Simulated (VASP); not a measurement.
# SnTe (zincblende type) (F-43m) in VASP: a series of runs

SnTe (zincblende type) is run at these levels: PBE; tasks: single point.

All numbers are computed with VASP 6.6.1; they aren't measurements. Logs are shortened: lines on timing, memory, paths and dates and some standing lists are left out, and cuts for length are marked.

**1. The cell of the first run**

Symmetry: F-43m, No. 216, cubic system. Conventional cell: a = 5.909 Å, b = 5.909 Å, c = 5.909 Å, α = 90.00°, β = 90.00°, γ = 90.00°. Sn (site symmetry -43m) has 4 Te at 2.56 Å within 3.4 Å. Te (site symmetry -43m) has 4 Sn at 2.56 Å within 3.4 Å.

**2. Single point, PBE (25.80 Å³/atom)**

File POSCAR:

```
SnTe
1.0
    0.0000000000      2.9547017722      2.9547017722
    2.9547017722      0.0000000000      2.9547017722
    2.9547017722      2.9547017722      0.0000000000
Sn Te
1 1
Direct
    0.0000000000      0.0000000000      0.0000000000
    0.2500000000      0.2500000000      0.2500000000
```

File INCAR.step1:

```
  PREC = Accurate
  ENCUT = 520
  EDIFF = 1E-6
  ISMEAR = -1
  SIGMA = 0.08
  LREAL = False
  LASPH = True
  NELM = 100
  ALGO = Normal
  ISIF = 2
  LWAVE = False
  LCHARG = True
  GGA = PE
  NBANDS = 17
```

File KPOINTS.step1:

```
regular mesh
0
Gamma
  12 12 12
```

File INCAR.step2:

```
  PREC = Accurate
  ENCUT = 520
  EDIFF = 1E-6
  ISMEAR = -5
  SIGMA = 0.08
  LREAL = False
  LASPH = True
  NELM = 100
  ALGO = Normal
  ISIF = 2
  LWAVE = False
  LCHARG = False
  GGA = PE
  LORBIT = 11
  NBANDS = 17
  NEDOS = 1001
  ICHARG = 11
```

File KPOINTS.step2:

```
regular mesh
0
Gamma
  18 18 18
```

Potentials or basis: VASP PAW PBE potentials, release 64 (Sn_d, Te).

On the command line:

```bash
$ cat potpaw_PBE.64/Sn_d/POTCAR potpaw_PBE.64/Te/POTCAR > POTCAR
$ cp INCAR.step1 INCAR
$ cp KPOINTS.step1 KPOINTS
$ mpirun -np 1 vasp_std > vasp.out
$ cp INCAR.step2 INCAR
$ cp KPOINTS.step2 KPOINTS
$ mpirun -np 1 vasp_std > vasp.out
```

OUTCAR:

```text
PREC = Accurate
   ENCUT = 520
   EDIFF = 1E-6
   ISMEAR = -5
   LREAL = False
   LASPH = True
   NELM = 100
   ISIF = 2
   GGA = PE
   LORBIT = 11
   ICHARG = 11

 ion  position               nearest neighbor table
   1  0.000  0.000  0.000-   2 2.56   2 2.56   2 2.56   2 2.56
   2  0.250  0.250  0.250-   1 2.56   1 2.56   1 2.56   1 2.56

  LATTYP: Found a face centered cubic cell.
 ALAT       =     5.9094035444

  Lattice vectors:

 A1 = (   0.0000000000,   2.9547017722,   2.9547017722)
 A2 = (   2.9547017722,   0.0000000000,   2.9547017722)
 A3 = (   2.9547017722,   2.9547017722,   0.0000000000)

Analysis of symmetry for initial positions (statically):
=====================================================================
 Subroutine PRICEL returns:
 Original cell was already a primitive cell.

 Routine SETGRP: Setting up the symmetry group for a
 face centered cubic supercell.

 Subroutine GETGRP returns: Found 24 space group operations
 (whereof 24 operations were pure point group operations)
 out of a pool of 48 trial point group operations.

The static configuration has the point symmetry T_d .

Analysis of symmetry for dynamics (positions and initial velocities):
=====================================================================
 Subroutine PRICEL returns:
 Original cell was already a primitive cell.

 Routine SETGRP: Setting up the symmetry group for a
 face centered cubic supercell.

 Subroutine GETGRP returns: Found 24 space group operations
 (whereof 24 operations were pure point group operations)
 out of a pool of 48 trial point group operations.

The dynamic configuration has the point symmetry T_d .

 Subroutine INISYM returns: Found 24 space group operations
 (whereof 24 operations are pure point group operations),
 and found     1 'primitive' translations

----------------------------------------------------------------------------------------

                                     Primitive cell

  volume of cell :      51.5906

  direct lattice vectors                    reciprocal lattice vectors
     0.000000000  2.954701772  2.954701772    -0.169221816  0.169221816  0.169221816
     2.954701772  0.000000000  2.954701772     0.169221816 -0.169221816  0.169221816
     2.954701772  2.954701772  0.000000000     0.169221816  0.169221816 -0.169221816

  length of vectors
     4.178579319  4.178579319  4.178579319     0.293100783  0.293100783  0.293100783

  position of ions in fractional coordinates (direct lattice)
     0.000000000  0.000000000  0.000000000
     0.250000000  0.250000000  0.250000000

  ion indices of the primitive-cell ions
   primitive index   ion index
                 1           1
                 2           2

----------------------------------------------------------------------------------------

 KPOINTS: regular mesh

Automatic generation of k-mesh.
 Grid dimensions read from file:
 generate k-points for:   18   18   18

 Generating k-lattice:

  Cartesian coordinates                     Fractional coordinates (reciprocal lattice)
    -0.009401212  0.009401212  0.009401212     0.055555556  0.000000000  0.000000000
     0.009401212 -0.009401212  0.009401212     0.000000000  0.055555556  0.000000000
     0.009401212  0.009401212 -0.009401212     0.000000000  0.000000000  0.055555556

  Length of vectors
     0.016283377  0.016283377  0.016283377

  Shift w.r.t. Gamma in fractional coordinates (k-lattice)
     0.000000000  0.000000000  0.000000000

 TETIRR: Found    806 inequivalent tetrahedra from    34992

 Subroutine IBZKPT returns following result:
 ===========================================

 Found    195 irreducible k-points:

 Following reciprocal coordinates:
            Coordinates               Weight
  0.000000  0.000000  0.000000      1.000000
  0.055556  0.000000  0.000000      8.000000
  0.111111  0.000000  0.000000      8.000000
  0.166667  0.000000  0.000000      8.000000
  0.222222  0.000000  0.000000      8.000000
  0.277778  0.000000  0.000000      8.000000
[... 16 lines left out ...]
 -0.277778  0.055556  0.000000     24.000000
 -0.222222  0.055556  0.000000     24.000000
 [... further k-points ...]
   k-points           NKPTS =    195   k-points in BZ     NKDIM =    195   number of bands    NBANDS=     17
   number of dos      NEDOS =   1001   number of ions     NIONS =      2
   total plane-waves  NPLWV =  32768
   dimension x,y,z NGX =    32 NGY =   32 NGZ =   32
   dimension x,y,z NGXF=    64 NGYF=   64 NGZF=   64
   ions per type =               1   1
   NGX,Y,Z   is equivalent  to a cutoff of  12.73, 12.73, 12.73 a.u.
   NGXF,Y,Z  is equivalent  to a cutoff of  25.46, 25.46, 25.46 a.u.
 SYSTEM =  unknown system
   PREC   = accura    normal or accurate (medium, high low for compatibility)
   ISTART =      0    job   : 0-new  1-cont  2-samecut
   ICHARG =     11    charge: 1-file 2-atom 10-const
   ISPIN  =      1    spin polarized calculation?
   LNONCOLLINEAR =      F non collinear calculations
   LSORBIT =      F    spin-orbit coupling
   LASPH  =      T    aspherical Exc in radial PAW
   ENCUT  =  520.0 eV  38.22 Ry    6.18 a.u.   7.77  7.77  7.77*2*pi/ulx,y,z
   NELM   =    100;   NELMIN=  2; NELMDL=  0     # of ELM steps
   EDIFF  = 0.1E-05   stopping-criterion for ELM
   LREAL  =      F    real-space projection
   EDIFFG = 0.1E-04   stopping-criterion for IOM
   NSW    =      0    number of steps for IOM
   IBRION =     -1    ionic relax: 0-MD 1-quasi-New 2-CG
   NFREE  =      0    steps in history (QN), initial steepest desc. (CG)
   ISIF   =      2    stress and relaxation
   ISYM   =      2    0-nonsym 1-usesym 2-fastsym
   POTIM  = 0.5000    time-step for ionic-motion
   TEBEG  =    0.0;   TEEND  =   0.0 temperature during run
   PSTRESS=    0.0 pullay stress
   NELECT =      20.0000    total number of electrons
   NUPDOWN=      -1.0000    fix difference up-down
   EMIN   =  10.00;   EMAX   =-10.00  energy-range for DOS
   EFERMI =   0.00;   METHOD = LEGACY
   ISMEAR =    -5;   SIGMA  =   0.08  broadening in eV -4-tet -1-fermi 0-gaus
   EFERMI_NEDOS =   21; number of points for ismear=-14 and -15
   IALGO  =     38    algorithm
   IMIX   =      4    mixing-type and parameters
     AMIX     =   0.40;   BMIX     =  1.00
     AMIX_MAG =   1.60;   BMIX_MAG =  1.00
  volume/ion in A,a.u.               =      25.80       174.08
  Fermi-wavevector in a.u.,A,eV,Ry     =   1.193698  2.255762 19.387148  1.424915
  Thomas-Fermi vector in A             =   2.329706
   LORBIT       =     11    0 simple, 1 ext, 2 COOP (PROOUT), +10 PAW based schemes
   GGA     = PE    functional components
   LHFCALC =     F    Hartree Fock is set to
   AEXX    =    0.0000 exact exchange contribution
   IVDW    =     0    specifies the selected vdW correction
   LEPSILON=     F    determine dielectric tensor
   LRPA    =     F    only Hartree local field effects (RPA)
 non-spin polarized calculation
 Fermi weights with tetrahedron method with Bloechl corrections
  energy-cutoff  :      520.00
  volume of cell :       51.59
 maximum number of plane-waves:      1411

 number of electron      20.0000002 magnetization

 Free energy of the ion-electron system (eV)
  ---------------------------------------------------
  ext. energy  EPLUGINS =         0.00000000
  ---------------------------------------------------
  free energy    TOTEN  =        -3.47318002 eV

  energy without entropy =       -3.47318002  energy(sigma->0) =       -3.47318002

 E-fermi :  10.0010     XC(G=0): -10.2117

 val. band max:       10.0516225679   @ k =  -0.2222   0.2778   0.1111
 cond. band min:      10.0521996064   @ k =  -0.4444   0.3889   0.0000
 fundamental gap:      0.0005770385
 Fermi energy:        10.0009688306

 k-point     1 :       0.0000    0.0000    0.0000
  band No.  band energies     occupation
      1     -12.7808      2.00000
      2     -12.7808      2.00000
      3     -12.7808      2.00000
      4     -12.6620      2.00000
      5     -12.6620      2.00000
      6      -5.9514      2.00000
[... 9 lines left out ...]
     16      16.6312      0.00000
     17      17.3209      0.00000

 k-point     2 :       0.0556    0.0000    0.0000
  band No.  band energies     occupation
      1     -12.7819      2.00000
      2     -12.7801      2.00000
      3     -12.7801      2.00000
      4     -12.6621      2.00000
      5     -12.6621      2.00000
      6      -5.9167      2.00000
[... 9 lines left out ...]
     16      16.2671      0.00000
     17      17.1750      0.00000

 k-point     3 :       0.1111    0.0000    0.0000
  band No.  band energies     occupation
      1     -12.7851      2.00000
      2     -12.7780      2.00000
      3     -12.7780      2.00000
      4     -12.6623      2.00000
      5     -12.6623      2.00000
      6      -5.8133      2.00000
[... 9 lines left out ...]
     16      15.8175      0.00000
     17      16.8942      0.00000

 k-point     4 :       0.1667    0.0000    0.0000
  band No.  band energies     occupation
      1     -12.7900      2.00000
      2     -12.7750      2.00000
      3     -12.7750      2.00000
      4     -12.6625      2.00000
      5     -12.6625      2.00000
      6      -5.6444      2.00000
[... 9 lines left out ...]
     16      15.5176      0.00000
     17      16.8510      0.00000
[... 343 lines left out ...]
      1     -12.8111      2.00000
      2     -12.7633      2.00000
      3     -12.7619      2.00000
      4     -12.6633      2.00000
      5     -12.6617      2.00000
      6      -4.7089      2.00000
[... 9 lines left out ...]
     16      16.9027      0.00000
     17      19.6939      0.00000

 k-point    23 :      -0.2778    0.0556    0.0000
  band No.  band energies     occupation
      1     -12.8056      2.00000
      2     -12.7666      2.00000
      3     -12.7647      2.00000
      4     -12.6636      2.00000
      5     -12.6617      2.00000
      6      -5.0131      2.00000
[... 9 lines left out ...]
     16      16.3619      0.00000
     17      18.9247      0.00000

 k-point    24 :      -0.2222    0.0556    0.0000
  band No.  band energies     occupation
      1     -12.7994      2.00000
      2     -12.7704      2.00000
      3     -12.7681      2.00000
      4     -12.6637      2.00000
      5     -12.6617      2.00000
      6      -5.2999      2.00000
[... 9 lines left out ...]
     16      16.0548      0.00000
     17      17.8925      0.00000

 [... further k-points ...]

------------------------ aborting loop because EDIFF is reached ----------------------------------------

  FORCE on cell =-STRESS in cart. coord.  units (eV):
  Direction    XX          YY          ZZ          XY          YZ          ZX
  --------------------------------------------------------------------------------------
  -------------------------------------------------------------------------------------
  Total       14.4645179     14.4645179     14.4645179      0.0000000      0.0000000     -0.0000000
  in kB      449.2039755    449.2039755    449.2039755      0.0000000      0.0000000     -0.0000000
  external PRESSURE =     449.2039755 kB  Pullay stress =       0.0000000 kB

 VOLUME and BASIS-vectors are now :
 -----------------------------------------------------------------------------
  energy-cutoff  :      520.00
  volume of cell :       51.59
      direct lattice vectors                 reciprocal lattice vectors
     0.000000000  2.954701772  2.954701772    -0.169221816  0.169221816  0.169221816
     2.954701772  0.000000000  2.954701772     0.169221816 -0.169221816  0.169221816
     2.954701772  2.954701772  0.000000000     0.169221816  0.169221816 -0.169221816

 POSITION                                       TOTAL-FORCE (eV/Angst)
 -----------------------------------------------------------------------------------
      0.00000      0.00000      0.00000        -0.000000     -0.000000     -0.000000
      1.47735      1.47735      1.47735         0.000000      0.000000      0.000000
 -----------------------------------------------------------------------------------
    total drift:                               -0.000000     -0.000000     -0.000000

  FREE ENERGIE OF THE ION-ELECTRON SYSTEM (eV)
  ---------------------------------------------------
  free  energy   TOTEN  =        -3.4731800244 eV

  energy  without entropy=       -3.4731800244  energy(sigma->0) =       -3.47318002

 total charge

# of ion       s       p       d       tot
------------------------------------------
    1        1.323   1.285  10.114  12.721
    2        1.433   2.092   0.131   3.656
--------------------------------------------------
tot          2.756   3.376  10.245  16.377
```

Wall time 96 s (1 thread of Intel Xeon Platinum 8259CL at 2.50GHz (Skylake/Cascade Lake), shared host); peak memory 0.3 GiB.

What came out:

```
Valence electrons inside the program's atomic spheres : Sn 12.72; Te 3.66
```

Levels at points of the mesh, in eV from the Fermi level:
| k point | band 7 | band 8 | band 9 | band 10 | band 11 | band 12 | band 13 | band 14 |
| --- | --- | --- | --- | --- | --- | --- | --- | --- |
| (0.00, 0.00, 0.00) | -3.31 | -3.31 | -3.31 | -2.59 | 0.30 | 0.30 | 0.30 | 3.90 |
| (0.50, 0.00, 0.00) | -9.94 | -4.53 | -4.53 | -2.13 | 1.37 | 1.37 | 4.12 | 7.01 |
| (0.50, 0.50, 0.00) | -10.33 | -6.03 | -6.03 | -1.46 | -1.42 | 6.71 | 6.71 | 7.71 |

Caveat: spin-orbit coupling is left out, which moves the levels of the heavy elements.

**3. Single point, PBE**

This run uses another cell than the first one, of 46.90 Å³/atom.

File POSCAR:

```
SnTe
1.0
    0.0000000000      3.6062798297      3.6062798297
    3.6062798297      0.0000000000      3.6062798297
    3.6062798297      3.6062798297      0.0000000000
Sn Te
1 1
Direct
    0.0000000000      0.0000000000      0.0000000000
    0.2500000000      0.2500000000      0.2500000000
```

File INCAR.step1:

```
SYSTEM = SnTe
PREC = Accurate ; ENCUT = 520
EDIFF = 1E-7 ; ISMEAR = -1
SIGMA = 0.08 ; LREAL = .FALSE.
LASPH = .TRUE. ; NELM = 60
ALGO = Normal ; ISIF = 2
LWAVE = .FALSE. ; LCHARG = .TRUE.
GGA = PE ; NBANDS = 17
```

File KPOINTS.step1:

```
regular mesh
0
G
  12 12 12
  0 0 0
```

File INCAR.step2:

```
SYSTEM = SnTe
PREC = Accurate ; ENCUT = 520
EDIFF = 1E-7 ; ISMEAR = -5
SIGMA = 0.08 ; LREAL = .FALSE.
LASPH = .TRUE. ; NELM = 60
ALGO = Normal ; ISIF = 2
LWAVE = .FALSE. ; LCHARG = .FALSE.
GGA = PE ; LORBIT = 10
NBANDS = 17 ; NEDOS = 2001
ICHARG = 11
```

File KPOINTS.step2:

```
regular mesh
0
G
  18 18 18
  0 0 0
```

Potentials or basis: VASP PAW PBE potentials, release 64 (Sn_d, Te).

On the command line:

```bash
$ cat potpaw_PBE.64/Sn_d/POTCAR potpaw_PBE.64/Te/POTCAR > POTCAR
$ cp INCAR.step1 INCAR
$ cp KPOINTS.step1 KPOINTS
$ mpirun -np 1 vasp_std > vasp.out
$ cp INCAR.step2 INCAR
$ cp KPOINTS.step2 KPOINTS
$ mpirun -np 1 vasp_std > vasp.out
```

It took 4.7 min on 1 thread of Intel Xeon Platinum 8259CL at 2.50GHz (Skylake/Cascade Lake), shared host; peak memory 0.46 GiB.

It converged, with:

```yaml
Valence_electrons_inside_the_program's_atomic_spheres: Sn 12.05; Te 3.37
```

Levels at points of the mesh, in eV from the valence-band top:
| k point | band 6 | band 7 | band 8 | band 9 | band 10 | band 11 | band 12 | band 13 | band 14 | band 15 |
| --- | --- | --- | --- | --- | --- | --- | --- | --- | --- | --- |
| (0.00, 0.00, 0.00) | -11.56 | -5.18 | -1.95 | -1.95 | -1.95 | 1.00 | 1.00 | 1.00 | 4.11 | 6.43 |
| (0.50, 0.00, 0.00) | -11.02 | -7.02 | -2.49 | -2.49 | -2.06 | 1.80 | 1.80 | 3.41 | 5.66 | 6.37 |
| (0.50, 0.50, 0.00) | -10.80 | -7.39 | -3.15 | -3.15 | -0.69 | 0.10 | 3.89 | 3.89 | 5.42 | 6.41 |

Caveat: spin-orbit coupling is left out, which moves the levels of the heavy elements.
